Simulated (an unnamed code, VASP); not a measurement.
**One calculation of Cd, two programs**

```
Cd
1.0
    -3.02905    2.93099    1.51748
     2.93099   -3.02905    1.51748
     2.93210    2.93210   -1.69707
Cd
2
Direct
  0.99679 0.00321 0.00000
  0.75321 0.24679 0.50000
```

Alike in both runs: task single point; functional BLYP; k mesh 13 × 13 × 9; occupations fermi-dirac, width 0.1 eV; no spin polarisation.

```csv
,VASP,unnamed code
version,VASP 6.6.1,unnamed code
potentials or method,"VASP PAW PBE potentials, release 64 (Cd)","plane waves (420 eV) with PAW, scalar-relativistic"
plane-wave cutoff (eV),520,420
valence electrons in the cell,24,40
```

|  | VASP | unnamed code | unnamed code less VASP |
| --- | --- | --- | --- |
| pressure (GPa) | 3.5 | 3.3 | -0.25 |
| traceless stress, the component that is largest in VASP (GPa) | -0.45 | -0.44 | +0.007 |

VASP's potentials were made for PBE, not for BLYP. With one functional, cell and mesh, what is left measures potentials, basis and numerics. VASP's potentials hold 24 valence electrons a cell and the unnamed code's 40, so a difference there can come from the potentials and not from the codes.

How long it took:

|  | VASP | unnamed code |
| --- | --- | --- |
| wall time | not given | 8.3 s |
| run on | 1 core | 2 threads |
| processor | virtual AMD Turin | Arm Neoverse V2 |
| launch command | `mpirun -np 1 vasp_std > vasp.out` | not recorded |

Each run was timed once on a shared host, so it is rough. A time includes anything else that the run computed. The unnamed code was a development build. These times show the scale of the cost.
